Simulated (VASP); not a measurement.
Here is a VASP 6.6.1 calculation.

Contents of POSCAR:

```
Pb
1.0
   -2.0057107064      2.0057107064      2.0057107064
    2.0057107064     -2.0057107064      2.0057107064
    2.0057107064      2.0057107064     -2.0057107064
Pb
1
Direct
    0.0000000000      0.0000000000      0.0000000000
```

The input INCAR.step1:

```
SYSTEM = Pb
ALGO = Normal
EDIFF = 1E-5
ENCUT = 400
GGA = PE
GGA_COMPAT = .FALSE.
ISIF = 2
ISMEAR = -1
LASPH = .TRUE.
LCHARG = .FALSE.
LREAL = .FALSE.
LWAVE = .TRUE.
NBANDS = 13
NELM = 120
PREC = Accurate
SIGMA = 0.05
```

INCAR.step2

```
SYSTEM = Pb
AEXX = 0.2
AGGAC = 0.81
AGGAX = 0.72
ALDAC = 0.19
ALGO = Normal
EDIFF = 1E-6
ENCUT = 400
GGA = B3
GGA_COMPAT = .FALSE.
ISIF = 2
ISMEAR = -1
ISTART = 1
LASPH = .TRUE.
LCHARG = .FALSE.
LHFCALC = .TRUE.
LREAL = .FALSE.
LWAVE = .FALSE.
NBANDS = 13
NELM = 120
PREC = Accurate
PRECFOCK = Normal
SIGMA = 0.05
```

File KPOINTS:

```
k-points
0
G
  5 5 5
  0 0 0
```

Potentials or basis: VASP PAW PBE potentials, release 64 (Pb_d).

Launch:

```sh
$ cat potpaw_PBE.64/Pb_d/POTCAR > POTCAR
$ cp INCAR.step1 INCAR
$ mpirun -np 1 vasp_std > vasp.out
$ cp INCAR.step2 INCAR
$ mpirun -np 1 vasp_std > vasp.out
```

(1) What does it give for the pressure?

(2) Predict the band gap on the k mesh.

## Answers

(1) 2.5 GPa.

(2) zero (bands 7 and 8 overlap by 9.74 eV).

Caveat: the k points lie up to 0.44 Å⁻¹ apart, too coarse for converged energies and pressures of a metal; the PAW data sets were made with another functional, which shifts forces and pressure a little; spin-orbit coupling is left out, which moves the levels of the heavy elements.

The B3LYP single point behind this took 11 min of wall time on one MPI rank of Intel Xeon 8259CL. The host was shared, so the time is rough.
